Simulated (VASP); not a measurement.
# Os: electric field gradients with PBEsol

The system is Os.

```
Os
1.0
     2.67829    0.00000    0.00000
    -1.33914    2.31946    0.00000
     0.00000    0.00000    4.23152
Os
2
Direct
  0.33333 0.66667 0.25000
  0.66667 0.33333 0.75000
```

```json
{
 "Program": "VASP 6.6.1",
 "Task": "electric field gradients",
 "Functional": "PBEsol",
 "Potentials or basis": "VASP PAW PBE potentials, release 64 (Os)",
 "Cutoff": "520 eV",
 "k mesh": "15 × 15 × 9",
 "Occupations": "fermi-dirac, width 0.05 eV",
 "Spin": "no spin polarisation",
 "Dipole correction": "no",
 "Further INCAR settings": "ALGO = Normal; EDIFF = 1e-08; NBANDS = 15"
}
```

The pressure is 28.7 GPa and the band gap on the k mesh is zero (bands 8 and 9 overlap by 4.23 eV). The largest electric field gradient by atom is Os -88.2 V/Å².

Stress tensor (GPa, compression positive):
```
27.84  0.00  0.00
 0.00 27.84  0.00
 0.00  0.00 30.34
```

Levels at points of the mesh, in eV from the Fermi level:
```
           k point  band 5  band 6  band 7  band 8  band 9  band 10  band 11  band 12
(0.00, 0.00, 0.00)   -3.08   -2.43   -2.43   -1.70   -1.70     0.02     1.87     1.87
```

Electric field gradients, principal values (V/Å²):
```
atom   least  middle  greatest (by size)
1 Os  44.085  44.086             -88.170
2 Os  44.085  44.086             -88.170
```

Run time: 51 s on 1 thread of Intel(R) Xeon(R) Processor (Emerald Rapids) (shared host), peak memory 0.17 GiB.

Caveat: the cell stands under pressure; without QUAD_EFG the Cq values of the log hold for a quadrupole moment of 1 mb, not for the nuclei; the PAW data sets were made with another functional, which shifts forces and pressure a little; spin-orbit coupling is left out, which moves the levels of the heavy elements.
